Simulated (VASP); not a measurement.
Input of a VASP 6.6.1 run:

The input INCAR:

```
SYSTEM = CuO
  PREC = Accurate
  ENCUT = 520
  EDIFF = 1E-6
  ISMEAR = -1
  SIGMA = 0.05
  LREAL = .False.
  LASPH = .True.
  NELM = 60
  ALGO = Normal
  ISIF = 2
  LWAVE = .False.
  LCHARG = .True.
  GGA = CA
  LELF = .True.
  LVHAR = .True.
  NBANDS = 25
```

Contents of KPOINTS:

```
regular mesh
0
Gamma
  9 9 5
  0 0 0
```

File POSCAR:

```
CuO
1.0
    2.8795009639      0.0000000000      0.0000000000
    0.0390727580      2.8792794796      0.0000000000
    0.0174953863      0.0172449008      5.1763391994
Cu O
2 2
Direct
    0.0000000000      0.5000000000      0.0000000000
    0.5000000000      0.0000000000      0.5000000000
    0.9984239700      0.0016717800      0.7498871000
    0.0015760300      0.9983282200      0.2501129000
```

Potentials or basis: VASP PAW LDA potentials, release 64 (Cu, O).

Launch:

```sh
$ cat potpaw_LDA.64/Cu/POTCAR potpaw_LDA.64/O/POTCAR > POTCAR
$ mpirun -np 1 vasp_std > vasp.out
```

Task: What does it give for the band gap on the k mesh?

Result: Zero (bands 17 and 18 overlap by 0.95 eV).

Task: Predict the pressure.

Result: -7.6 GPa.

Forces on the atoms (eV/Å):
```
Cu   0.000  0.000  0.000
Cu   0.000  0.000  0.000
O    0.007 -0.008  0.010
O   -0.007  0.008 -0.010
```

Caveat: the stress differs along the axes, from -11 to -6 GPa; semilocal functionals often make such compounds metallic where correlation or magnetic order opens a gap, which also shifts bond lengths. With open d or f shells a metallic result of LDA can be an artefact of self-interaction; +U or a hybrid may open a gap.

Run time: the LDA single point behind this (4 atoms in its input) took 1.7 min on one MPI rank of Intel Xeon Platinum 8559C (Emerald Rapids). The host was shared with other jobs, which can slow a run.
